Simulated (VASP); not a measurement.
Here is a VASP 6.6.1 calculation.

File POSCAR:

```
Sn
1.0
   -2.0426281431      2.0426281431      1.6717587207
    2.0426281431     -2.0426281431      1.6717587207
    2.0426281431      2.0426281431     -1.6717587207
Sn
1
Direct
    0.0000000000      0.0000000000      0.0000000000
```

The input INCAR.step1:

```
SYSTEM = Sn
PREC = Accurate
ENCUT = 550
ISMEAR = -1
SIGMA = 0.05
LREAL = .False.
LASPH = .True.
NELM = 120
NBANDS = 13
GGA = PE
ALGO = Normal
EDIFF = 1E-5
LWAVE = .True.
LCHARG = .False.
GGA_COMPAT = .False.
```

File INCAR.step2:

```
SYSTEM = Sn
PREC = Accurate
ENCUT = 550
EDIFF = 1E-6
ISMEAR = -1
SIGMA = 0.05
LREAL = .False.
LASPH = .True.
NELM = 120
ALGO = Normal
ISIF = 2
LWAVE = .False.
LCHARG = .False.
METAGGA = R2SCAN
LMIXTAU = .True.
NBANDS = 13
ISTART = 1
GGA_COMPAT = .False.
```

KPOINTS

```
regular mesh
0
Gamma
  10 10 10
  0 0 0
```

Potentials or basis: VASP PAW PBE potentials, release 64 (Sn_d).

Command:

```console
$ cat potpaw_PBE.64/Sn_d/POTCAR > POTCAR
$ cp INCAR.step1 INCAR
$ mpirun -np 1 vasp_std > vasp.out
$ cp INCAR.step2 INCAR
$ mpirun -np 1 vasp_std > vasp.out
```

(1) Predict the band gap on the k mesh.

(2) Predict the pressure.

## Answers

(1) zero (bands 7 and 8 overlap by 9.09 eV).

(2) -1.4 GPa.

Caveat: the PAW data sets were made with another functional, which shifts forces and pressure a little; spin-orbit coupling is left out, which moves the levels of the heavy elements.

Run time: the r2SCAN single point behind this took 4.6 min of wall time on one MPI rank of Intel Xeon 8259CL. The host was shared, so the time is rough.
